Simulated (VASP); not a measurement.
Here is a VASP 6.6.1 calculation.

Contents of INCAR:

```
SYSTEM = TiSi12N16
ALGO = Normal ; EDIFF = 1E-6
ENCUT = 520 ; GGA = PE
GGA_COMPAT = .False. ; ISIF = 2
ISMEAR = -1 ; ISYM = -1
LASPH = .True. ; LCHARG = .False.
LREAL = Auto ; LWAVE = .False.
NBANDS = 90 ; NELM = 120
PREC = Accurate ; SIGMA = 0.01
```

KPOINTS

```
explicit points
4
Reciprocal
  0.25000000   0.25000000   0.25000000 2
  0.25000000   0.25000000   0.75000000 2
  0.25000000   0.75000000   0.25000000 2
  0.25000000   0.75000000   0.75000000 2
```

File POSCAR:

```
TiSi12N16
1.0
    7.6633883300      0.0000000000      0.0000000000
   -3.8316941700      6.6366889800      0.0000000000
    0.0000000000      0.0000000000      5.8522780000
Si N Ti
12 16 1
Direct
    0.2254321400      0.8249803900      0.3743683600
    0.4070817700      0.2320450600      0.1318710100
    0.8222759200      0.5887588800      0.1276794700
    0.1758306900      0.4181363100      0.3774851300
    0.5940686200      0.7664355500      0.3750605100
    0.7729923200      0.1750219500      0.1296391200
    0.2349952800      0.8139346900      0.8742067600
    0.4016865300      0.2296270100      0.6216330200
    0.8212393300      0.5838546700      0.6233335200
    0.1511114100      0.3807929200      0.8800439500
    0.5865923700      0.7581877800      0.8749503500
    0.7698657600      0.1732454200      0.6231732400
    0.3372423500      0.6760576600      0.3756500500
    0.6633589200      0.3272828600      0.1291576900
    0.9647592500      0.6695279300      0.3757300300
    0.2902209900      0.9668952100      0.1185483200
    0.6620436300      0.6901069300      0.1246924700
    0.3326325900      0.3086204200      0.3753782200
    0.0267759400      0.3580388800      0.1401819200
    0.7006786300      0.0269898200      0.3756341900
    0.3279868400      0.6531276100      0.8733805500
    0.6598832500      0.3245791800      0.6268583800
    0.9642322900      0.6679871500      0.8756874300
    0.2895780400      0.9657760500      0.6302748800
    0.6679007200      0.6941341800      0.6254635500
    0.3270061300      0.2921680400      0.8784635400
    0.0265304800      0.3495291400      0.6168319700
    0.7193267500      0.0272139700      0.8761593100
    0.0426378600      0.0116820800     -0.1331714500
```

Potentials or basis: VASP PAW PBE potentials, release 64 (Si, N, Ti_sv).

Command:

```console
$ cat potpaw_PBE.64/Si/POTCAR potpaw_PBE.64/N/POTCAR potpaw_PBE.64/Ti_sv/POTCAR > POTCAR
$ mpirun -np 1 vasp_std > vasp.out
```

**Question.** Predict the largest force.

**Answer.** 0.346 eV/Å.

**Question.** What does it give for the pressure?

**Answer.** 3.5 GPa.

**Question.** Predict the band gap on the k mesh.

**Answer.** 0.19 eV.

Stress tensor (GPa, compression positive):
```
 2.24  0.12 -0.10
 0.12  2.89  0.03
-0.10  0.03  5.46
```

Caveat: semilocal functionals underestimate gaps, and a narrow one can read as zero.

Cost: the PBE single point behind this (29 atoms in its input) took 2.6 min on one MPI rank of Intel Xeon 6975P-C (Granite Rapids). The host was shared, so the time is rough.
